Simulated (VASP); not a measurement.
# ZnO (P6_3mc) in VASP: single point with PBE

Aim: the single point of ZnO with PBE.

Everything below comes from runs of VASP 6.6.1. Logs are shortened: lines on timing, memory, paths and dates and some standing lists are left out, and cuts for length are marked.

## (1) The cell of the first run

The structure is hexagonal, space group P6_3mc (No. 186). Conventional cell: a = 3.324 Å, b = 3.324 Å, c = 5.132 Å, α = 90.00°, β = 90.00°, γ = 120.00°. Zn (site symmetry 3m) has 4 O at 2.00 to 2.01 Å within 2.6 Å. O (site symmetry 3m) has 4 Zn at 2.00 to 2.01 Å within 2.6 Å.

## (2) Single point, PBE

Input file INCAR:

```
PREC = Accurate
ENCUT = 600
EDIFF = 1E-6
ISMEAR = 0
SIGMA = 0.1
LREAL = False
LASPH = True
NELM = 120
ALGO = Normal
ISIF = 2
LWAVE = False
LCHARG = False
GGA = PE
NBANDS = 26
GGA_COMPAT = False
```

Input file KPOINTS:

```
Automatic mesh
0
Gamma
  6 6 4
```

Input file POSCAR:

```
ZnO
1.0
    3.3240195194      0.0000000000      0.0000000000
   -1.6620097597      2.8786853465      0.0000000000
    0.0000000000      0.0000000000      5.1319182832
Zn O
2 2
Direct
    0.3333333333      0.6666666667      0.0061832440
    0.6666666667      0.3333333333      0.5061832440
    0.3333333333      0.6666666667      0.3984167560
    0.6666666667      0.3333333333      0.8984167560
```

Potentials or basis: VASP PAW PBE potentials, release 64 (Zn, O).

Command:

```bash
$ cat potpaw_PBE.64/Zn/POTCAR potpaw_PBE.64/O/POTCAR > POTCAR
$ mpirun -np 1 vasp_std > vasp.out
```

OUTCAR:

```text
PREC = Accurate
   ENCUT = 600
   EDIFF = 1E-6
   ISMEAR = 0
   LREAL = False
   LASPH = True
   NELM = 120
   ISIF = 2
   GGA = PE

 ion  position               nearest neighbor table
   1  0.333  0.667  0.006-   4 2.00   4 2.00   4 2.00   3 2.01
   2  0.667  0.333  0.506-   3 2.00   3 2.00   3 2.00   4 2.01
   3  0.333  0.667  0.398-   2 2.00   2 2.00   2 2.00   1 2.01
   4  0.667  0.333  0.898-   1 2.00   1 2.00   1 2.00   2 2.01

  LATTYP: Found a hexagonal cell.
 ALAT       =     3.3240195194
 C/A-ratio  =     1.5438893344

  Lattice vectors:

 A1 = (   3.3240195194,   0.0000000000,   0.0000000000)
 A2 = (  -1.6620097597,   2.8786853465,   0.0000000000)
 A3 = (   0.0000000000,   0.0000000000,   5.1319182832)

Analysis of symmetry for initial positions (statically):
=====================================================================
 Subroutine PRICEL returns:
 Original cell was already a primitive cell.

 Routine SETGRP: Setting up the symmetry group for a
 hexagonal supercell.

 Subroutine GETGRP returns: Found 12 space group operations
 (whereof  6 operations were pure point group operations)
 out of a pool of 24 trial point group operations.

The static configuration has the point symmetry C_3v.
 The point group associated with its full space group is C_6v.

Analysis of symmetry for dynamics (positions and initial velocities):
=====================================================================
 Subroutine PRICEL returns:
 Original cell was already a primitive cell.

 Routine SETGRP: Setting up the symmetry group for a
 hexagonal supercell.

 Subroutine GETGRP returns: Found 12 space group operations
 (whereof  6 operations were pure point group operations)
 out of a pool of 24 trial point group operations.

The dynamic configuration has the point symmetry C_3v.
 The point group associated with its full space group is C_6v.

 Subroutine INISYM returns: Found 12 space group operations
 (whereof  6 operations are pure point group operations),
 and found     1 'primitive' translations

----------------------------------------------------------------------------------------

                                     Primitive cell

  volume of cell :      49.1063

  direct lattice vectors                    reciprocal lattice vectors
     3.324019519  0.000000000  0.000000000     0.300840592  0.173690397  0.000000000
    -1.662009760  2.878685347  0.000000000     0.000000000  0.347380794  0.000000000
     0.000000000  0.000000000  5.131918283     0.000000000  0.000000000  0.194858909

  length of vectors
     3.324019519  3.324019519  5.131918283     0.347380794  0.347380794  0.194858909

  position of ions in fractional coordinates (direct lattice)
     0.333333333  0.666666667  0.006183244
     0.666666667  0.333333333  0.506183244
     0.333333333  0.666666667  0.398416756
     0.666666667  0.333333333  0.898416756

  ion indices of the primitive-cell ions
   primitive index   ion index
                 1           1
                 2           2
                 3           3
                 4           4

----------------------------------------------------------------------------------------

 KPOINTS: Automatic mesh

Automatic generation of k-mesh.
 Grid dimensions read from file:
 generate k-points for:    6    6    4

 Generating k-lattice:

  Cartesian coordinates                     Fractional coordinates (reciprocal lattice)
     0.050140099  0.028948399  0.000000000     0.166666667 -0.000000000  0.000000000
     0.000000000  0.057896799  0.000000000     0.000000000  0.166666667  0.000000000
     0.000000000  0.000000000  0.048714727     0.000000000  0.000000000  0.250000000

  Length of vectors
     0.057896799  0.057896799  0.048714727

  Shift w.r.t. Gamma in fractional coordinates (k-lattice)
     0.000000000  0.000000000  0.000000000

 Subroutine IBZKPT returns following result:
 ===========================================

 Found     21 irreducible k-points:

 Following reciprocal coordinates:
            Coordinates               Weight
  0.000000  0.000000  0.000000      1.000000
  0.166667  0.000000  0.000000      6.000000
  0.333333  0.000000  0.000000      6.000000
  0.500000  0.000000  0.000000      3.000000
  0.166667  0.166667  0.000000      6.000000
  0.333333  0.166667  0.000000     12.000000
[... 13 lines left out ...]
  0.333333  0.166667  0.500000     12.000000
  0.333333  0.333333  0.500000      2.000000
   k-points           NKPTS =     21   k-points in BZ     NKDIM =     21   number of bands    NBANDS=     26
   number of dos      NEDOS =    301   number of ions     NIONS =      4
   total plane-waves  NPLWV =  32928
   dimension x,y,z NGX =    28 NGY =   28 NGZ =   42
   dimension x,y,z NGXF=    56 NGYF=   56 NGZF=   84
   ions per type =               2   2
   NGX,Y,Z   is equivalent  to a cutoff of  14.00, 14.00, 13.61 a.u.
   NGXF,Y,Z  is equivalent  to a cutoff of  28.01, 28.01, 27.21 a.u.
 SYSTEM =  unknown system
   PREC   = accura    normal or accurate (medium, high low for compatibility)
   ISTART =      0    job   : 0-new  1-cont  2-samecut
   ICHARG =      2    charge: 1-file 2-atom 10-const
   ISPIN  =      1    spin polarized calculation?
   LNONCOLLINEAR =      F non collinear calculations
   LSORBIT =      F    spin-orbit coupling
   LASPH  =      T    aspherical Exc in radial PAW
   ENCUT  =  600.0 eV  44.10 Ry    6.64 a.u.   6.64  6.64 10.25*2*pi/ulx,y,z
   NELM   =    120;   NELMIN=  2; NELMDL= -5     # of ELM steps
   EDIFF  = 0.1E-05   stopping-criterion for ELM
   LREAL  =      F    real-space projection
   EDIFFG = 0.1E-04   stopping-criterion for IOM
   NSW    =      0    number of steps for IOM
   IBRION =     -1    ionic relax: 0-MD 1-quasi-New 2-CG
   NFREE  =      0    steps in history (QN), initial steepest desc. (CG)
   ISIF   =      2    stress and relaxation
   ISYM   =      2    0-nonsym 1-usesym 2-fastsym
   POTIM  = 0.5000    time-step for ionic-motion
   TEBEG  =    0.0;   TEEND  =   0.0 temperature during run
   PSTRESS=    0.0 pullay stress
   NELECT =      36.0000    total number of electrons
   NUPDOWN=      -1.0000    fix difference up-down
   EMIN   =  10.00;   EMAX   =-10.00  energy-range for DOS
   EFERMI =   0.00;   METHOD = LEGACY
   ISMEAR =     0;   SIGMA  =   0.10  broadening in eV -4-tet -1-fermi 0-gaus
   EFERMI_NEDOS =   21; number of points for ismear=-14 and -15
   IALGO  =     38    algorithm
   IMIX   =      4    mixing-type and parameters
     AMIX     =   0.40;   BMIX     =  1.00
     AMIX_MAG =   1.60;   BMIX_MAG =  1.00
  volume/ion in A,a.u.               =      12.28        82.85
  Fermi-wavevector in a.u.,A,eV,Ry     =   1.476148  2.789515 29.647261  2.179012
  Thomas-Fermi vector in A             =   2.590710
   LORBIT       =      0    0 simple, 1 ext, 2 COOP (PROOUT), +10 PAW based schemes
   GGA     = PE    functional components
   LHFCALC =     F    Hartree Fock is set to
   AEXX    =    0.0000 exact exchange contribution
   IVDW    =     0    specifies the selected vdW correction
   LEPSILON=     F    determine dielectric tensor
   LRPA    =     F    only Hartree local field effects (RPA)
 non-spin polarized calculation
 Gauss-broadening in eV      SIGMA  =   0.10
  energy-cutoff  :      600.00
  volume of cell :       49.11
 maximum number of plane-waves:      1677
 NGX is ok and might be reduce to    28

 number of electron      36.0000020 magnetization

 Free energy of the ion-electron system (eV)
  ---------------------------------------------------
  ext. energy  EPLUGINS =         0.00000000
  ---------------------------------------------------
  free energy    TOTEN  =       -17.84080089 eV

  energy without entropy =      -17.84080089  energy(sigma->0) =      -17.84080089

 E-fermi :   1.2946     XC(G=0): -10.7445

 val. band max:        0.8999608653   @ k =   0.0000   0.0000   0.0000
 cond. band min:       1.6793119600   @ k =   0.0000   0.0000   0.0000
 fundamental gap:      0.7793510947
 Fermi energy:         1.2945924686

 k-point     1 :       0.0000    0.0000    0.0000
  band No.  band energies     occupation
      1     -16.9081      2.00000
      2     -16.1766      2.00000
      3      -4.6462      2.00000
      4      -4.6462      2.00000
      5      -4.4963      2.00000
      6      -4.4963      2.00000
[... 18 lines left out ...]
     25      14.5486      0.00000
     26      15.5301      0.00000

 k-point     2 :       0.1667    0.0000    0.0000
  band No.  band energies     occupation
      1     -16.7749      2.00000
      2     -16.1275      2.00000
      3      -4.7670      2.00000
      4      -4.5568      2.00000
      5      -4.5133      2.00000
      6      -4.3773      2.00000
[... 18 lines left out ...]
     25      14.8720      0.00000
     26      14.9314      0.00000

 k-point     3 :       0.3333    0.0000    0.0000
  band No.  band energies     occupation
      1     -16.4735      2.00000
      2     -16.0525      2.00000
      3      -4.8752      2.00000
      4      -4.5529      2.00000
      5      -4.4013      2.00000
      6      -4.1723      2.00000
[... 18 lines left out ...]
     25      14.1614      0.00000
     26      14.7020      0.00000

 k-point     4 :       0.5000    0.0000    0.0000
  band No.  band energies     occupation
      1     -16.2793      2.00000
      2     -16.0521      2.00000
      3      -4.7944      2.00000
      4      -4.6007      2.00000
      5      -4.3448      2.00000
      6      -4.0276      2.00000
[... 18 lines left out ...]
     25      14.1805      0.00000
     26      14.7143      0.00000
[... 409 lines left out ...]
      1     -16.3070      2.00000
      2     -16.3070      2.00000
      3      -4.9202      2.00000
      4      -4.9202      2.00000
      5      -4.4162      2.00000
      6      -4.4162      2.00000
[... 18 lines left out ...]
     25      14.1460      0.00000
     26      14.1460      0.00000

 k-point    20 :       0.3333    0.1667    0.5000
  band No.  band energies     occupation
      1     -16.1558      2.00000
      2     -16.1558      2.00000
      3      -4.8617      2.00000
      4      -4.8617      2.00000
      5      -4.2599      2.00000
      6      -4.2599      2.00000
[... 18 lines left out ...]
     25      14.9263      0.00000
     26      14.9263      0.00000

 k-point    21 :       0.3333    0.3333    0.5000
  band No.  band energies     occupation
      1     -16.1060      2.00000
      2     -16.1060      2.00000
      3      -4.6510      2.00000
      4      -4.6510      2.00000
      5      -4.3393      2.00000
      6      -4.3393      2.00000
[... 18 lines left out ...]
     25      16.4229      0.00000
     26      16.4231      0.00000

------------------------ aborting loop because EDIFF is reached ----------------------------------------

  FORCE on cell =-STRESS in cart. coord.  units (eV):
  Direction    XX          YY          ZZ          XY          YZ          ZX
  --------------------------------------------------------------------------------------
  -------------------------------------------------------------------------------------
  Total       -0.0641858     -0.0641858      1.0574178      0.0000000     -0.0000000     -0.0000000
  in kB       -2.0941690     -2.0941690     34.5000478      0.0000000     -0.0000000     -0.0000000
  external PRESSURE =      10.1039032 kB  Pullay stress =       0.0000000 kB

 VOLUME and BASIS-vectors are now :
 -----------------------------------------------------------------------------
  energy-cutoff  :      600.00
  volume of cell :       49.11
      direct lattice vectors                 reciprocal lattice vectors
     3.324019519  0.000000000  0.000000000     0.300840592  0.173690397  0.000000000
    -1.662009760  2.878685347  0.000000000     0.000000000  0.347380794  0.000000000
     0.000000000  0.000000000  5.131918283     0.000000000  0.000000000  0.194858909

 POSITION                                       TOTAL-FORCE (eV/Angst)
 -----------------------------------------------------------------------------------
     -0.00000      1.91912      0.03173        -0.000000      0.000000      0.036916
      1.66201      0.95956      2.59769         0.000000     -0.000000      0.036916
     -0.00000      1.91912      2.04464         0.000000     -0.000000     -0.036916
      1.66201      0.95956      4.61060         0.000000      0.000000     -0.036916
 -----------------------------------------------------------------------------------
    total drift:                               -0.000000      0.000000      0.000348

  FREE ENERGIE OF THE ION-ELECTRON SYSTEM (eV)
  ---------------------------------------------------
  free  energy   TOTEN  =       -17.8408008934 eV

  energy  without entropy=      -17.8408008931  energy(sigma->0) =      -17.84080089
```

Run time: 24 s. Hardware: 1 thread of Intel Xeon 8481C, shared host; peak memory 0.18 GiB.

What came out:

```yaml
Free_energy: -17.8408 eV
Pressure: 1.0 GPa
Largest_force: 0.037 eV/Å
Band_gap_on_the_k_mesh: 0.78 eV
```

Forces in eV/Å, atoms in the order of the input:
```
Zn   0.000  0.000  0.037
Zn   0.000  0.000  0.037
O    0.000  0.000 -0.037
O    0.000  0.000 -0.037
```

Levels at points of the mesh, in eV from the valence-band top:
```csv
k point,band 15,band 16,band 17,band 18,band 19,band 20,band 21,band 22
"(0.00, 0.00, 0.00)",-0.76,-0.08,0.00,0.00,0.78,4.94,8.45,12.38
"(0.50, 0.00, 0.00)",-2.65,-2.24,-1.14,-0.87,5.62,6.79,7.92,8.08
"(0.00, 0.00, 0.50)",-0.37,-0.37,-0.37,-0.37,3.45,3.45,10.18,10.18
"(0.50, 0.00, 0.50)",-1.51,-1.51,-1.12,-1.12,5.74,5.74,8.24,8.24
```

Caveat: semilocal functionals underestimate gaps, and a narrow one can read as zero.
